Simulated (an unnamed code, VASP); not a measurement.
## One calculation of Ge16P, two programs

```
Ge P
1.0
     0.00000    5.66000    5.66000
     5.66000    0.00000    5.66000
     5.66000    5.66000    0.00000
Ge P
16 1
Direct
  0.92989 0.02318 0.02317
  0.09632 0.12648 0.12671
  0.00891 0.94457 0.52280
  0.09674 0.12560 0.65006
  0.00876 0.52272 0.94476
  0.09670 0.65002 0.12575
  0.00902 0.52234 0.52245
  0.23623 0.58729 0.58765
  0.47101 0.00526 0.00527
  0.55920 0.14701 0.14705
  0.47134 0.00463 0.51860
  0.63282 0.09778 0.63450
  0.47126 0.51851 0.00472
  0.63273 0.63454 0.09769
  0.65596 0.44807 0.44795
  0.63314 0.63436 0.63445
  0.04400 0.31934 0.31922
```

Alike in both runs: functional PBEsol; k mesh 2 × 2 × 2; occupations fermi-dirac, width 0.1 eV; no spin polarisation.

The unnamed code relaxed the structure, and its values are those at the end. VASP's run is a single point on that final structure, the one shown.

|  | VASP | unnamed code |
| --- | --- | --- |
| version | VASP 6.6.1 | unnamed code |
| potentials or method | VASP PAW PBE potentials, release 64 (Ge_d, P) | scalar-relativistic, plane waves, PAW |
| plane-wave cutoff (eV) | 410 | 420 |
| valence electrons in the cell | 229 | 229 |

|  | VASP | unnamed code | unnamed code less VASP |
| --- | --- | --- | --- |
| rms of the force components (eV/Å) | 0.025 | 0.026 | +0.0005 |

VASP's potentials were made for PBE, not for PBEsol, and the unnamed code warns of the same on its side. The functional is the same, so the differences come from potentials, cutoffs and numerics.

The k mesh is coarse, so the values compare programs but aren't converged.

How long it took:

|  | unnamed code | VASP |
| --- | --- | --- |
| wall time | 210 s | not given |
| run on | 2 threads | 1 core |
| processor | Intel Xeon Platinum 8259CL (Skylake/Cascade Lake) | Intel Xeon Platinum 8259CL (Skylake/Cascade Lake) |
| launch command | `dft run input.yaml --threads 2 --pin off --max-ram 5120MiB --backend cpu --events-out ev --progress --plain --runs-dir out` | `mpirun -np 1 vasp_std > vasp.out` |

Each run was timed once on a shared host, so it is rough. The unnamed code's time covers its whole relaxation, of 14 steps. The unnamed code was a development build. These times show the scale of the cost.
